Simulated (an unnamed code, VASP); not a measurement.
## One calculation of Cd, two programs

Contents of INCAR:

```
ALGO = Normal ; EDIFF = 1E-8
ENCUT = 520 ; GGA = PS
ISIF = 2 ; ISMEAR = -1
LASPH = True ; LCHARG = False
LEFG = True ; LREAL = False
LWAVE = False ; NBANDS = 19
NELM = 60 ; PREC = Accurate
SIGMA = 0.05
```

The input KPOINTS:

```
k-points
0
Gamma
  14 14 7
```

Contents of POSCAR:

```
Cd
1.0
    2.9788725081      0.0000000000      0.0000000000
   -1.4894362540      2.5797792666      0.0000000000
    0.0000000000      0.0000000000      5.5052970000
Cd
2
Direct
    0.3333333333      0.6666666667      0.2500000000
    0.6666666667      0.3333333333      0.7500000000
```

Input for the unnamed code:

```yaml
crystal:
  lattice:
    - [2.9788725081, 0.0, 0.0]
    - [-1.489436254, 2.5797792666, 0.0]
    - [0.0, 0.0, 5.505297]
  atoms:
    - { symbol: Cd, position: [0.3333333333, 0.6666666667, 0.25] }
    - { symbol: Cd, position: [0.6666666667, 0.3333333333, 0.75] }
kpoints:
  mp_grid: { grid: [14, 14, 7] }
scf:
  occupations: { method: fermi_dirac, width: 0.05 }
hamiltonian:
  xc: pbesol
  pseudopotentials: { kind: all_electron, datasets: crystal }
output:
  forces: true
  stress: true
  eigenvalues: true
  efg: { contact_densities: true }
```

Change from the starting cell: zz strain of -2 %, crystal datasets.

Alike in both runs: task electric field gradients; functional PBEsol; k mesh 14 × 14 × 7; occupations fermi-dirac, width 0.05 eV; no spin polarisation.

```csv
,VASP,unnamed code
version,VASP 6.6.1,unnamed code
potentials or method,"VASP PAW PBE potentials, release 64 (Cd), cutoff 520 eV","all-electron PAW with datasets made for the crystal, scalar-relativistic"
```

VASP gave:

| Property | Result |
| --- | --- |
| pressure (GPa) | -0.3 |
| traceless stress, the component that is largest in VASP (GPa) | -0.27 |
| size of Vzz on the site where it differs most (V/Å²) | 72.5 |

**Question.** What did the unnamed code give for the same quantities?

**Answer.** Pressure (GPa): -0.7; traceless stress, the component that is largest in VASP (GPa): -0.13; size of Vzz on the site where it differs most (V/Å²): 67.9.

VASP's potentials were made for PBE, not for PBEsol. The unnamed code ran all-electron here, and VASP with PAW potentials.

Run times:

- unnamed code: 5 s of wall time on 1 thread of an Intel Xeon 6975P-C (Granite Rapids), started by `dft run input.yaml --threads 1 --pin off --max-ram 3072MiB --backend cpu --events-out ev --progress --plain --runs-dir out`.

Each time is that of a single run on a shared host, so it is rough. A run may also have computed things that aren't shown. The unnamed code was a development build. These times show the scale of the cost.
